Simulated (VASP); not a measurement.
## ZnCd5O6: single point with PBE

Crystal: ZnCd5O6.

```
CELL_PARAMETERS angstrom
3.30338 0.00000 0.00000
0.00000 4.72384 0.00000
0.00000 0.00000 10.00084
ATOMIC_POSITIONS crystal
Zn 0.00000 0.00000 0.50000
Cd 0.00000 0.00000 0.82720
Cd 0.50000 0.50000 0.00000
Cd 0.00000 0.00000 0.17280
Cd 0.50000 0.50000 0.33904
Cd 0.50000 0.50000 0.66096
O 0.00000 0.50000 0.83134
O 0.50000 0.00000 0.00000
O 0.00000 0.50000 0.16866
O 0.50000 0.00000 0.35215
O 0.00000 0.50000 0.50000
O 0.50000 0.00000 0.64785
```

```yaml
Program: VASP 6.6.1
Task: single point
Functional: PBE
Potentials_or_basis: VASP PAW PBE potentials, release 64 (Zn, Cd, O)
Cutoff: 520 eV
k_mesh: 12 × 8 × 4
Occupations: gaussian, width 0.1 eV
Spin: no spin polarisation
```

```
Pressure               : 1.2 GPa
Largest force          : 0.024 eV/Å
Band gap on the k mesh : zero (bands 54 and 55 overlap by 0.26 eV)
```

Forces on the atoms (eV/Å):
```
Zn   0.000  0.000  0.000
Cd   0.000  0.000 -0.010
Cd   0.000  0.000  0.000
Cd   0.000  0.000  0.010
Cd   0.000  0.000 -0.024
Cd   0.000  0.000  0.024
O    0.000  0.000 -0.006
O    0.000  0.000  0.000
O    0.000  0.000  0.006
O    0.000  0.000  0.023
O    0.000  0.000  0.000
O    0.000  0.000 -0.023
```

Levels at points of the mesh, in eV from the Fermi level:
```tsv
k point	band 50	band 51	band 52	band 53	band 54	band 55	band 56	band 57	band 58	band 59
(0.00, 0.00, 0.00)	-1.22	-0.95	-0.87	-0.61	-0.48	-0.32	2.88	3.05	3.52	5.82
(0.50, 0.00, 0.00)	-2.01	-1.99	-1.98	-0.37	-0.16	3.79	3.90	4.31	4.47	4.98
(0.00, 0.50, 0.00)	-0.54	-0.53	-0.49	-0.38	-0.23	3.16	3.31	3.94	3.99	4.18
(0.50, 0.50, 0.00)	-1.12	-0.34	-0.27	-0.09	-0.09	4.13	4.34	5.68	5.72	6.10
(0.00, 0.00, 0.50)	-1.21	-1.06	-1.02	-0.41	-0.13	0.93	1.04	4.27	4.27	4.92
(0.50, 0.00, 0.50)	-2.01	-1.24	-1.00	-0.91	-0.82	3.24	3.83	4.63	4.94	5.07
(0.00, 0.50, 0.50)	-1.01	-0.35	-0.30	-0.07	-0.06	3.47	3.51	3.53	3.65	4.33
(0.50, 0.50, 0.50)	-0.92	-0.62	-0.58	-0.47	-0.26	4.79	5.29	5.32	5.33	5.55
```

Wall time 15 min on 1 thread of AMD EPYC 9R14 (Zen 4), with other jobs on the host, peak memory 0.83 GiB.

Caveat: semilocal functionals underestimate gaps, and a narrow one can read as zero.
